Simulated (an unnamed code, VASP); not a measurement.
**Au in VASP and in the unnamed code**

```
Au
1.0
     2.97354    0.00000    0.00000
    -1.48677    2.57516    0.00000
     0.00000    0.00000    9.44428
Au
4
Direct
  0.00000 0.00000 0.00000
  0.00000 0.00000 0.50000
  0.33333 0.66667 0.75000
  0.66667 0.33333 0.25000
```

Alike in both runs: task relaxation of cell and atoms; functional PBE; k mesh 18 × 18 × 6; occupations gaussian, width 0.1 eV; no spin polarisation.

```csv
,VASP,unnamed code
version,VASP 6.6.1,unnamed code
potentials or method,"VASP PAW PBE potentials, release 64 (Au)","scalar-relativistic, plane waves, PAW"
plane-wave cutoff (eV),600,420
valence electrons in the cell,44,76
```

VASP gave:

* gap on the k mesh at the Fermi level, each at its own relaxed structure (eV): none
* relaxed volume (Å³/atom): 17.95
* relaxed length of the cell vector where the two differ most in proportion (Å): 9.659

Task: Estimate the unnamed code's values.

Result: gap on the k mesh at the Fermi level, each at its own relaxed structure (eV): none; relaxed volume (Å³/atom): 17.98; relaxed length of the cell vector where the two differ most in proportion (Å): 9.664.

A gap of «none» marks a metal or a gap that the smearing closes. VASP's potentials hold 44 valence electrons a cell and the unnamed code's 76, so a difference there can come from the potentials and not from the codes.

Spin-orbit coupling is off throughout.
